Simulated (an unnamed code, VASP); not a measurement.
NiI3 in VASP and in the unnamed code

File INCAR:

```
PREC = Accurate ; ENCUT = 520
EDIFF = 1E-6 ; ISMEAR = 0
SIGMA = 0.05 ; LREAL = False
LASPH = True ; NELM = 150
ALGO = Normal ; ISIF = 2
LWAVE = False ; LCHARG = False
ISPIN = 2 ; MAGMOM = 3 0 0 0
LORBIT = 11 ; LMAXMIX = 4
LDAU = True ; LDAUTYPE = 2
LDAUL = 2 -1 ; LDAUU = 5 0
LDAUJ = 0 0 ; LDAUPRINT = 1
NBANDS = 28
```

File KPOINTS:

```
regular mesh
0
Gamma
  4 4 4
```

The input POSCAR:

```
NiI3
1.0
    5.6370871700      0.0000000000      0.0000000000
    0.0000000000      5.6370871700      0.0000000000
    0.0000000000      0.0000000000      5.6370871700
Ni I
1 3
Direct
    0.0000000000      0.0000000000      0.0000000000
    0.5000000000      0.0000000000      0.0000000000
    0.0000000000      0.0000000000      0.5000000000
    0.0000000000      0.5000000000      0.0000000000
```

Input for the unnamed code:

```yaml
crystal:
  lattice:
    - [5.63708717, 0.0, 0.0]
    - [0.0, 5.63708717, 0.0]
    - [0.0, 0.0, 5.63708717]
  atoms:
    - { symbol: Ni, position: [0.0, 0.0, 0.0], spin: 3.0 }
    - { symbol: I, position: [0.5, 0.0, 0.0] }
    - { symbol: I, position: [0.0, 0.0, 0.5] }
    - { symbol: I, position: [0.0, 0.5, 0.0] }
basis:
  ecutwfc: 420
  ecutrho_ratio: 4
kpoints:
  mp_grid: { grid: [4, 4, 4] }
hamiltonian:
  xc: lda
  hubbard: { sites: [{ site: 0, l: d, u_eff: 5.0 }] }
scf:
  occupations: { method: gaussian, width: 0.05 }
  lower_state_search: "off"
  max_iter: 150
output:
  forces: true
  stress: true
  eigenvalues: true
  populations: true
  hubbard: { sites: [{ site: 0, l: d }] }
magnetization:
  spin_polarized: true
```

Alike in both runs: task single point; functional LDA; k mesh 4 × 4 × 4; occupations gaussian, width 0.05 eV; collinear spin; Hubbard terms Ni d U = 5.0 eV.

|  | VASP | unnamed code |
| --- | --- | --- |
| version | VASP 6.6.1 | unnamed code |
| potentials or method | VASP PAW LDA potentials, release 64 (Ni, I) | scalar-relativistic, plane waves, PAW |
| plane-wave cutoff (eV) | 520 | 420 |
| valence electrons in the cell | 31 | 69 |

```csv
,VASP,unnamed code,unnamed code less VASP
gap on the k mesh at the Fermi level (eV),none,none,-
pressure (GPa),-4.0,-4.0,+0.04
net moment per atom (μB),0.41,0.31,-0.102
size of the moment on the site where the two differ most (μB),1.47,1.38,-0.083
```

The net moments are unlike, so the other rows may belong to different states. LDA's correlation is that of Perdew and Zunger in VASP and of Perdew and Wang (1992) in the unnamed code. Site moments also hang on the region over which each program counts them. The programs project onto different local orbitals, so the same U acts differently, and such runs can settle in different states. A gap of «none» marks a metal or a gap that the smearing closes. VASP's potentials hold 31 valence electrons a cell and the unnamed code's 69, so a difference there can come from the potentials and not from the codes. The unnamed code's warnings: filled band counts differ across k points.

Spin-orbit coupling is off throughout.

Time and hardware:

- unnamed code: 14 s of wall time on 2 threads of an Arm Neoverse V2, started by `dft run input.yaml --threads 2 --pin off --max-ram 3072MiB --backend cpu --events-out ev --progress --plain --runs-dir out`.

Each time is that of a single run on a host shared with other jobs, which can slow it. A run may also have computed things that aren't shown. The unnamed code was a development build. These times show the scale of the cost.
